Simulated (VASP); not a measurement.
A run of VASP 6.6.1 is set up as follows.

File INCAR:

```
SYSTEM = MgSi
PREC     = Accurate       ! precision mode
ENCUT    = 600            ! plane-wave cutoff, eV
EDIFF    = 1E-6           ! SCF threshold, eV
ISMEAR   = 0              ! smearing method
SIGMA    = 0.1            ! smearing width, eV
LREAL    = .False.        ! projectors in reciprocal space
LASPH    = .True.         ! aspherical terms in the spheres
NELM     = 120            ! most SCF steps
ALGO     = Normal         ! electronic algorithm
ISIF     = 2              ! what is computed and relaxed
LWAVE    = .False.        ! write WAVECAR
LCHARG   = .True.         ! write CHGCAR
GGA      = PE             ! functional
LELF     = .True.         ! ELF
LVHAR    = .True.       
NBANDS   = 10             ! bands
GGA_COMPAT= .False.
```

KPOINTS

```
Automatic mesh
0
Gamma
  8 8 6
  0 0 0
```

File POSCAR:

```
MgSi
1.0
    2.5852256106      0.0000000000      0.0000000000
    0.0000000000      2.5852256106      0.0000000000
    0.0000000000      0.0000000000      3.7307901321
Mg Si
1 1
Direct
    0.0000000000      0.0000000000      0.0000000000
    0.5000000000      0.5000000000      0.5000000000
```

Potentials or basis: VASP PAW PBE potentials, release 64 (Mg, Si).

The run is started by

```sh
$ cat potpaw_PBE.64/Mg/POTCAR potpaw_PBE.64/Si/POTCAR > POTCAR
$ mpirun -np 1 vasp_std > vasp.out
```

Q: Estimate the pressure.

A: 40.1 GPa.

Q: Predict the band gap on the k mesh.

A: Zero (bands 3 and 4 overlap by 8.81 eV).

Caveat: the cell stands under pressure.

The PBE single point behind this (2 atoms in its input) took 16 s on one MPI rank of Intel Xeon (Emerald Rapids). The host was shared with other jobs, which can slow a run.
